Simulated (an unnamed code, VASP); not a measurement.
## One calculation of Sn, two programs

```xyz
2
Lattice="-2.9401 2.9401 1.5993 2.9401 -2.9401 1.5993 2.9401 2.9401 -1.5993" Properties=species:S:1:pos:R:3 pbc="T T T"
Sn    0.0000    2.9401    0.7997
Sn    0.0000    0.0000    0.0000
```

Alike in both runs: task relaxation of cell and atoms; functional PBEsol; k mesh 14 × 14 × 14; occupations gaussian, width 0.1 eV; no spin polarisation.

|  | VASP | unnamed code |
| --- | --- | --- |
| version | VASP 6.6.1 | unnamed code |
| potentials or method | VASP PAW PBE potentials, release 64 (Sn_d) | scalar-relativistic, plane waves, PAW |
| plane-wave cutoff (eV) | 600 | 420 |
| valence electrons in the cell | 28 | 28 |

```tsv
	VASP	unnamed code	unnamed code less VASP
gap on the k mesh at the Fermi level, each at its own relaxed structure (eV)	none	none	-
relaxed volume (Å³/atom)	26.87	26.88	+0.003
relaxed length of the cell vector where the two differ most in proportion (Å)	4.409	4.411	+0.0013
```

VASP's potentials were made for PBE, not for PBEsol. A gap of «none» marks a metal or a gap that the smearing closes.

Cost of the runs:

- unnamed code: 125 s of wall time on 1 thread of an Intel Xeon at 2.5 GHz (Skylake/Cascade Lake), started by `dft run input.yaml --threads 1 --pin off --max-ram 2560MiB --backend cpu --events-out ev --progress --plain --runs-dir out`.

Each run was timed once on a host shared with other jobs, which can slow it. The unnamed code's time covers its whole relaxation, of 5 steps. The unnamed code was a development build. These times show the scale of the cost.
